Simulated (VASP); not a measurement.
# Ru (C2/c) in VASP: single point with PBEsol

Aim: the single point of Ru with PBEsol.

Program: VASP 6.6.1. These are calculated values, not measurements. Logs are shortened: lines on timing, memory, paths and dates and some standing lists are left out, and cuts for length are marked.

## Step 1: The cell of the first run

The typed cell holds 2 atoms: a = 4.295 Å, b = 4.295 Å, c = 3.894 Å, α = 103.19°, β = 103.19°, γ = 142.49°.

## Step 2: Single point, PBEsol (15.41 Å³/atom)

INCAR reads:

```
PREC = Accurate
ENCUT = 520
EDIFF = 1E-6
ISMEAR = -1
SIGMA = 0.1
LREAL = F
LASPH = T
NELM = 100
ALGO = Normal
ISIF = 2
LWAVE = F
LCHARG = F
GGA = PS
NBANDS = 21
```

KPOINTS reads:

```
regular mesh
0
Gamma
  19 19 13
```

POSCAR reads:

```
Ru
1.0
   -3.0841166576      2.6670981870      1.3491692679
    2.6670981870     -3.0841166576      1.3491692679
    2.3129607798      2.3129607798     -2.1129393605
Ru
2
Direct
    0.9811509321      0.0188490679      0.0000000000
    0.7688490679      0.2311509321      0.5000000000
```

Potentials or basis: VASP PAW PBE potentials, release 64 (Ru_pv).

On the command line:

```bash
$ cat potpaw_PBE.64/Ru_pv/POTCAR > POTCAR
$ mpirun -np 1 vasp_std > vasp.out
```

OUTCAR:

```text
PREC = Accurate
   ENCUT = 520
   EDIFF = 1E-6
   ISMEAR = -1
   LREAL = F
   LASPH = T
   NELM = 100
   ISIF = 2
   GGA = PS

 ion  position               nearest neighbor table
   1  0.981  0.019  0.000-   2 2.60   2 2.60   2 2.60   2 2.60   2 2.71   2 2.71
   2  0.769  0.231  0.500-   1 2.60   1 2.60   1 2.60   1 2.60   1 2.71   1 2.71

  Warning from LATTYP: Got some problem with cell dimensions!
  Tried to take original basis but could not verify dimensions!
  LATTYP: Found a base centered monoclinic cell.
 ALAT       =     2.7620354204
 B/A-ratio  =     2.9447290840
 C/A-ratio  =     0.9936253084
 COS(beta)  =    -0.0002217315

  Lattice vectors:

 A1 = (  -3.0841166576,   2.6670981870,   1.3491692679)
 A2 = (   2.6670981870,  -3.0841166576,   1.3491692679)
 A3 = (   1.8959423092,   1.8959423092,   0.5853991753)

Analysis of symmetry for initial positions (statically):
=====================================================================
 Subroutine PRICEL returns:
 Original cell was already a primitive cell.

 Routine SETGRP: Setting up the symmetry group for a
 base centered monoclinic supercell.

 Subroutine GETGRP returns: Found  4 space group operations
 (whereof  2 operations were pure point group operations)
 out of a pool of  4 trial point group operations.

The static configuration has the point symmetry C_2 .
 The point group associated with its full space group is C_2h.

Analysis of symmetry for dynamics (positions and initial velocities):
=====================================================================
 Subroutine PRICEL returns:
 Original cell was already a primitive cell.

 Routine SETGRP: Setting up the symmetry group for a
 base centered monoclinic supercell.

 Subroutine GETGRP returns: Found  4 space group operations
 (whereof  2 operations were pure point group operations)
 out of a pool of  4 trial point group operations.

The dynamic configuration has the point symmetry C_2 .
 The point group associated with its full space group is C_2h.

 Subroutine INISYM returns: Found  4 space group operations
 (whereof  2 operations are pure point group operations),
 and found     1 'primitive' translations

----------------------------------------------------------------------------------------

                                     Primitive cell

  volume of cell :      30.8266

  direct lattice vectors                    reciprocal lattice vectors
    -3.084116658  2.667098187  1.349169268     0.110163793  0.284040101  0.431521208
     2.667098187 -3.084116658  1.349169268     0.284040101  0.110163793  0.431521208
     2.312960780  2.312960780 -2.112939360     0.251709911  0.251709911  0.077801715

  length of vectors
     4.294816179  4.294816179  3.894109382     0.528228543  0.528228543  0.364374623

  position of ions in fractional coordinates (direct lattice)
     0.981150932  0.018849068  0.000000000
     0.768849068  0.231150932  0.500000000

  ion indices of the primitive-cell ions
   primitive index   ion index
                 1           1
                 2           2

----------------------------------------------------------------------------------------

 KPOINTS: regular mesh

Automatic generation of k-mesh.
 Grid dimensions read from file:
 generate k-points for:   19   19   13

 Generating k-lattice:

  Cartesian coordinates                     Fractional coordinates (reciprocal lattice)
     0.005798094  0.014949479  0.022711643     0.052631579  0.000000000 -0.000000000
     0.014949479  0.005798094  0.022711643     0.000000000  0.052631579 -0.000000000
     0.019362301  0.019362301  0.005984747     0.000000000  0.000000000  0.076923077

  Length of vectors
     0.027801502  0.027801502  0.028028817

  Shift w.r.t. Gamma in fractional coordinates (k-lattice)
     0.000000000  0.000000000  0.000000000

 Subroutine IBZKPT returns following result:
 ===========================================

 Found   1240 irreducible k-points:

 Following reciprocal coordinates:
            Coordinates               Weight
  0.000000  0.000000  0.000000      1.000000
  0.052632 -0.000000 -0.000000      4.000000
  0.105263 -0.000000 -0.000000      4.000000
  0.157895  0.000000 -0.000000      4.000000
  0.210526  0.000000 -0.000000      4.000000
  0.263158  0.000000 -0.000000      4.000000
[... 16 lines left out ...]
 -0.315789  0.052632  0.000000      4.000000
 -0.263158  0.052632  0.000000      4.000000
 [... further k-points ...]
   k-points           NKPTS =   1240   k-points in BZ     NKDIM =   1240   number of bands    NBANDS=     21
   number of dos      NEDOS =    301   number of ions     NIONS =      2
   total plane-waves  NPLWV =  30720
   dimension x,y,z NGX =    32 NGY =   32 NGZ =   30
   dimension x,y,z NGXF=    64 NGYF=   64 NGZF=   60
   ions per type =               2
   NGX,Y,Z   is equivalent  to a cutoff of  12.39, 12.39, 12.81 a.u.
   NGXF,Y,Z  is equivalent  to a cutoff of  24.77, 24.77, 25.61 a.u.
 SYSTEM =  unknown system
   PREC   = accura    normal or accurate (medium, high low for compatibility)
   ISTART =      0    job   : 0-new  1-cont  2-samecut
   ICHARG =      2    charge: 1-file 2-atom 10-const
   ISPIN  =      1    spin polarized calculation?
   LNONCOLLINEAR =      F non collinear calculations
   LSORBIT =      F    spin-orbit coupling
   LASPH  =      T    aspherical Exc in radial PAW
   ENCUT  =  520.0 eV  38.22 Ry    6.18 a.u.   7.99  7.99  7.24*2*pi/ulx,y,z
   NELM   =    100;   NELMIN=  2; NELMDL= -5     # of ELM steps
   EDIFF  = 0.1E-05   stopping-criterion for ELM
   LREAL  =      F    real-space projection
   EDIFFG = 0.1E-04   stopping-criterion for IOM
   NSW    =      0    number of steps for IOM
   IBRION =     -1    ionic relax: 0-MD 1-quasi-New 2-CG
   NFREE  =      0    steps in history (QN), initial steepest desc. (CG)
   ISIF   =      2    stress and relaxation
   ISYM   =      2    0-nonsym 1-usesym 2-fastsym
   POTIM  = 0.5000    time-step for ionic-motion
   TEBEG  =    0.0;   TEEND  =   0.0 temperature during run
   PSTRESS=    0.0 pullay stress
   NELECT =      28.0000    total number of electrons
   NUPDOWN=      -1.0000    fix difference up-down
   EMIN   =  10.00;   EMAX   =-10.00  energy-range for DOS
   EFERMI =   0.00;   METHOD = LEGACY
   ISMEAR =    -1;   SIGMA  =   0.10  broadening in eV -4-tet -1-fermi 0-gaus
   EFERMI_NEDOS =   21; number of points for ismear=-14 and -15
   IALGO  =     38    algorithm
   IMIX   =      4    mixing-type and parameters
     AMIX     =   0.40;   BMIX     =  1.00
     AMIX_MAG =   1.60;   BMIX_MAG =  1.00
  volume/ion in A,a.u.               =      15.41       104.01
  Fermi-wavevector in a.u.,A,eV,Ry     =   1.585449  2.996064 34.200263  2.513648
  Thomas-Fermi vector in A             =   2.684912
   LORBIT       =      0    0 simple, 1 ext, 2 COOP (PROOUT), +10 PAW based schemes
   GGA     = PS    functional components
   LHFCALC =     F    Hartree Fock is set to
   AEXX    =    0.0000 exact exchange contribution
   IVDW    =     0    specifies the selected vdW correction
   LEPSILON=     F    determine dielectric tensor
   LRPA    =     F    only Hartree local field effects (RPA)
 non-spin polarized calculation
  energy-cutoff  :      520.00
  volume of cell :       30.83
 maximum number of plane-waves:       854
   NGX = 15   NGY = 15   NGZ = 15

 number of electron      27.9999998 magnetization

 Free energy of the ion-electron system (eV)
  ---------------------------------------------------
  ext. energy  EPLUGINS =         0.00000000
  ---------------------------------------------------
  free energy    TOTEN  =       -19.50583307 eV

  energy without entropy =      -19.44859944  energy(sigma->0) =      -19.47721625

 E-fermi :  10.5401     XC(G=0): -13.4170

 val. band max:       10.5384907407   @ k =  -0.1053   0.4737   0.1538
 cond. band min:      10.5401752105   @ k =  -0.1053  -0.3158   0.1538
 fundamental gap:      0.0016844698
 Fermi energy:        10.5400802425

 k-point     1 :       0.0000    0.0000    0.0000
  band No.  band energies     occupation
      1     -32.7493      2.00000
      2     -32.2327      2.00000
      3     -32.1125      2.00000
      4     -31.8525      2.00000
      5     -31.8494      2.00000
      6     -31.8392      2.00000
[... 13 lines left out ...]
     20      21.0291      0.00000
     21      21.1001      0.00000

 k-point     2 :       0.0526   -0.0000   -0.0000
  band No.  band energies     occupation
      1     -32.7392      2.00000
      2     -32.2411      2.00000
      3     -32.1268      2.00000
      4     -31.8708      2.00000
      5     -31.8599      2.00000
      6     -31.8383      2.00000
[... 13 lines left out ...]
     20      21.0290      0.00000
     21      21.1169      0.00000

 k-point     3 :       0.1053   -0.0000   -0.0000
  band No.  band energies     occupation
      1     -32.7107      2.00000
      2     -32.2648      2.00000
      3     -32.1643      2.00000
      4     -31.9293      2.00000
      5     -31.8842      2.00000
      6     -31.8383      2.00000
[... 13 lines left out ...]
     20      21.0289      0.00000
     21      21.2065      0.00000

 k-point     4 :       0.1579    0.0000   -0.0000
  band No.  band energies     occupation
      1     -32.6689      2.00000
      2     -32.3032      2.00000
      3     -32.2111      2.00000
      4     -32.0159      2.00000
      5     -31.9216      2.00000
      6     -31.8467      2.00000
[... 13 lines left out ...]
     20      21.0286      0.00000
     21      21.4307      0.00000

 k-point     5 :       0.2105    0.0000   -0.0000
  band No.  band energies     occupation
      1     -32.6229      2.00000
      2     -32.3572      2.00000
      3     -32.2541      2.00000
      4     -32.1110      2.00000
      5     -31.9681      2.00000
      6     -31.8683      2.00000
[... 13 lines left out ...]
     20      21.0283      0.00000
     21      21.4480      0.00000
[... 382 lines left out ...]
     20      21.0264      0.00000
     21      21.0284      0.00000

 k-point    22 :      -0.3684    0.0526    0.0000
  band No.  band energies     occupation
      1     -32.5963      2.00000
      2     -32.4639      2.00000
      3     -32.3873      2.00000
      4     -32.1561      2.00000
      5     -32.0767      2.00000
      6     -31.9434      2.00000
[... 13 lines left out ...]
     20      21.0259      0.00000
     21      21.0290      0.00000

 k-point    23 :      -0.3158    0.0526    0.0000
  band No.  band energies     occupation
      1     -32.5930      2.00000
      2     -32.4042      2.00000
      3     -32.3361      2.00000
      4     -32.1528      2.00000
      5     -32.0233      2.00000
      6     -31.8994      2.00000
[... 13 lines left out ...]
     20      21.0264      0.00000
     21      21.0328      0.00000

 k-point    24 :      -0.2632    0.0526    0.0000
  band No.  band energies     occupation
      1     -32.6183      2.00000
      2     -32.3464      2.00000
      3     -32.2727      2.00000
      4     -32.1071      2.00000
      5     -31.9706      2.00000
      6     -31.8670      2.00000
[... 13 lines left out ...]
     20      21.0281      0.00000
     21      21.7407      0.00000

 [... further k-points ...]
[... 5 lines left out ...]
  --------------------------------------------------------------------------------------
  -------------------------------------------------------------------------------------
  Total       -3.9499309     -3.9499309     -3.4380553      0.0137001     -0.0778978     -0.0778978
  in kB     -205.2931042   -205.2931042   -178.6889642      0.7120459     -4.0486503     -4.0486479
  external PRESSURE =    -196.4250575 kB  Pullay stress =       0.0000000 kB

 VOLUME and BASIS-vectors are now :
 -----------------------------------------------------------------------------
  energy-cutoff  :      520.00
  volume of cell :       30.83
      direct lattice vectors                 reciprocal lattice vectors
    -3.084116658  2.667098187  1.349169268     0.110163793  0.284040101  0.431521208
     2.667098187 -3.084116658  1.349169268     0.284040101  0.110163793  0.431521208
     2.312960780  2.312960780 -2.112939360     0.251709911  0.251709911  0.077801715

 POSITION                                       TOTAL-FORCE (eV/Angst)
 -----------------------------------------------------------------------------------
     -2.97571      2.55869      1.34917         0.361187     -0.361187      0.000000
     -0.59824      2.49418      0.29270        -0.361187      0.361187     -0.000000
 -----------------------------------------------------------------------------------
    total drift:                               -0.000000      0.000000     -0.000000

  FREE ENERGIE OF THE ION-ELECTRON SYSTEM (eV)
  ---------------------------------------------------
  free  energy   TOTEN  =       -19.5058330654 eV

  energy  without entropy=      -19.4485994439  energy(sigma->0) =      -19.47721625
```

It took 13 min on 1 thread of Intel Xeon 8259CL, shared host; peak memory 0.7 GiB.

What came out:

| Item | Value |
| --- | --- |
| Free energy | -19.5058 eV |
| Pressure | -19.6 GPa |
| Largest force | 0.511 eV/Å |
| Band gap on the k mesh | zero (bands 14 and 15 overlap by 2.38 eV) |

Forces in eV/Å, atoms in the order of the input:
```
Ru   0.361 -0.361  0.000
Ru  -0.361  0.361  0.000
```

Levels at points of the mesh, in eV from the Fermi level:
```tsv
k point	band 12	band 13	band 14	band 15	band 16	band 17
(0.00, 0.00, 0.00)	-1.38	-0.99	-0.04	0.14	1.18	2.03
```

Caveat: the cell stands under tension; the PAW data sets were made with another functional, which shifts forces and pressure a little.
